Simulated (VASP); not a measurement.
# Cu (Fm-3m) in VASP: a series of runs, part 2 of 2

VASP 6.6.1. The steps go on from the part before.

## Step 4: Relaxation of cell and atoms, PBE+D4

Input file INCAR:

```
SYSTEM = Cu
ALGO = Normal
EDIFF = 1E-7
EDIFFG = -0.002
ENCUT = 600
GGA = PE
GGA_COMPAT = .FALSE.
IBRION = 2
ISIF = 3
ISMEAR = 0
IVDW = 13
LASPH = .TRUE.
LCHARG = .FALSE.
LREAL = .FALSE.
LWAVE = .FALSE.
NELM = 120
NELMIN = 4
NSW = 100
PREC = Accurate
SIGMA = 0.1
```

Input file KPOINTS:

```
k-points
0
G
  20 20 20
  0 0 0
```

Input file POSCAR:

```
Cu
1.0
    0.0000000000      1.7850000000      1.7850000000
    1.7850000000      0.0000000000      1.7850000000
    1.7850000000      1.7850000000      0.0000000000
Cu
1
Direct
    0.0000000000      0.0000000000      0.0000000000
```

Potentials or basis: VASP PAW PBE potentials, release 64 (Cu).

The run is started by

```sh
> cat potpaw_PBE.64/Cu/POTCAR > POTCAR
> mpirun -np 1 vasp_std > vasp.out
```

OUTCAR:

```text
SYSTEM = Cu
   EDIFF = 1E-7
   EDIFFG = -0.002
   ENCUT = 600
   GGA = PE
   IBRION = 2
   ISIF = 3
   ISMEAR = 0
   IVDW = 13
   LASPH = .TRUE.
   LREAL = .FALSE.
   NELM = 120
   NELMIN = 4
   NSW = 100
   PREC = Accurate

 ion  position               nearest neighbor table
   1  0.000  0.000  0.000-

  LATTYP: Found a face centered cubic cell.
 ALAT       =     3.5700000000

  Lattice vectors:

 A1 = (   0.0000000000,   1.7850000000,   1.7850000000)
 A2 = (   1.7850000000,   0.0000000000,   1.7850000000)
 A3 = (   1.7850000000,   1.7850000000,   0.0000000000)

Analysis of symmetry for initial positions (statically):
=====================================================================
 Subroutine PRICEL returns:
 Original cell was already a primitive cell.

[... 247 lines left out ...]

 Free energy of the ion-electron system (eV)
  ---------------------------------------------------
  ext. energy  EPLUGINS =         0.00000000
  ---------------------------------------------------
  free energy    TOTEN  =        -3.71702383 eV

  energy without entropy =       -3.71574926  energy(sigma->0) =       -3.71638655

 E-fermi :   7.9563     XC(G=0): -12.9087

 val. band max:        7.9534951494   @ k =   0.5000   0.2500   0.1000
 cond. band min:       8.0085623359   @ k =  -0.4500   0.1000   0.0000
 fundamental gap:      0.0550671865
 Fermi energy:         7.9562667182

 k-point     1 :       0.0000    0.0000    0.0000
  band No.  band energies     occupation
      1      -1.6122      2.00000
      2       4.8567      2.00000
      3       4.8567      2.00000
      4       4.8567      2.00000
      5       5.7198      2.00000
      6       5.7198      2.00000
      7      30.8245      0.00000
      8      33.7146      0.00000
      9      33.7146      0.00000
[... 265 lines left out ...]
 k-point    24 :      -0.3500    0.0500    0.0000
  band No.  band energies     occupation
      1       2.2646      2.00000
      2       4.8829      2.00000
      3       4.9249      2.00000
      4       5.0512      2.00000
      5       6.0501      2.00000
      6       6.3433      2.00000
      7      15.4500      0.00000
      8      28.1334      0.00000
      9      30.5120      0.00000

 [... further k-points ...]

------------------------ aborting loop because EDIFF is reached ----------------------------------------

  DFT-D4 for vdW energy calculation

  Edisp (eV):   -0.57705
[... 24 lines left out ...]
  FREE ENERGIE OF THE ION-ELECTRON SYSTEM (eV)
  ---------------------------------------------------
  free  energy   TOTEN  =        -4.2940765795 eV

  energy  without entropy=       -4.2928020114  energy(sigma->0) =       -4.29343930

 reached required accuracy - stopping structural energy minimisation
```

It took 60 s on 1 thread of Intel Xeon (Emerald Rapids), shared host; peak memory 0.16 GiB.

Results:

```yaml
Free_energy: -4.2941 eV
Relaxed_volume: 11.45 Å³/atom
Relaxed_cell: a = 2.530 Å, b = 2.530 Å, c = 2.530 Å, α = 60.00°, β = 60.00°, γ = 60.00°
Space_group_after_relaxing_to_0.1_Å: Fm-3m (No. 225)
Energy_gained_by_relaxing: 0.2 meV/atom
Ionic_steps: 3
Pressure_after_relaxing: 0.0 GPa
Band_gap_on_the_k_mesh: zero (an odd number of electrons rules out a gap without spin polarisation)
Dispersion_energy_per_atom: -0.577 eV
```

The path:
| step | energy change (eV) | largest force (eV/Å) | pressure (GPa) | volume (Å³) |
| --- | --- | --- | --- | --- |
| 1 | 0.0000 | 0.0000 | 1.02 | 11.37 |
| 2 | -0.0001 | 0.0000 | -0.68 | 11.49 |
| 3 | -0.0002 | 0.0000 | 0.00 | 11.45 |

Final structure:
```cif
data_structure
_symmetry_space_group_name_H-M 'P 1'
_symmetry_Int_Tables_number 1
_cell_length_a 2.5296
_cell_length_b 2.5296
_cell_length_c 2.5296
_cell_angle_alpha 60.000
_cell_angle_beta 60.000
_cell_angle_gamma 60.000
_cell_volume 11.45
loop_
_atom_site_label
_atom_site_type_symbol
_atom_site_fract_x
_atom_site_fract_y
_atom_site_fract_z
_atom_site_occupancy
Cu1 Cu 0.00000 0.00000 0.00000 1
```

Levels at points of the mesh, in eV from the Fermi level:
| k point | band 3 | band 4 | band 5 | band 6 | band 7 | band 8 | band 9 |
| --- | --- | --- | --- | --- | --- | --- | --- |
| (0.00, 0.00, 0.00) | -3.10 | -3.10 | -2.24 | -2.24 | 22.87 | 25.76 | 25.76 |
| (0.50, 0.00, 0.00) | -3.14 | -1.64 | -1.64 | -1.07 | 3.94 | 21.35 | 22.59 |
| (0.50, 0.50, 0.00) | -1.66 | -1.49 | -1.49 | 1.50 | 7.36 | 13.35 | 13.35 |

## Step 5: The runs side by side

| task | cell | k mesh | gap on the mesh (eV) | pressure (GPa) |
| --- | --- | --- | --- | --- |
| single point | a = 2.526 Å, angles 60.0°, 1 atom | 20 × 20 × 20 | none | 0.7 |
| single point | a = 2.524 Å, angles 60.0°, 1 atom | 8 × 8 × 8 | none | 2.0 |
| relaxation of cell and atoms | relaxed from a = 2.524 Å, angles 60.0°, 1 atom | 20 × 20 × 20 | none | 0.0 |

Alike in all rows: level PBE+D4; potentials or basis VASP PAW PBE potentials, release 64 (Cu); no spin polarisation; cutoff (eV) 600; smearing gaussian 0.1 eV.

Caveats: some runs use coarse meshes.

Total energies depend on the potentials used, so only differences within one code and one set of settings carry meaning.

The gap in the log of VASP goes by the Fermi energy; the results here count the filled bands.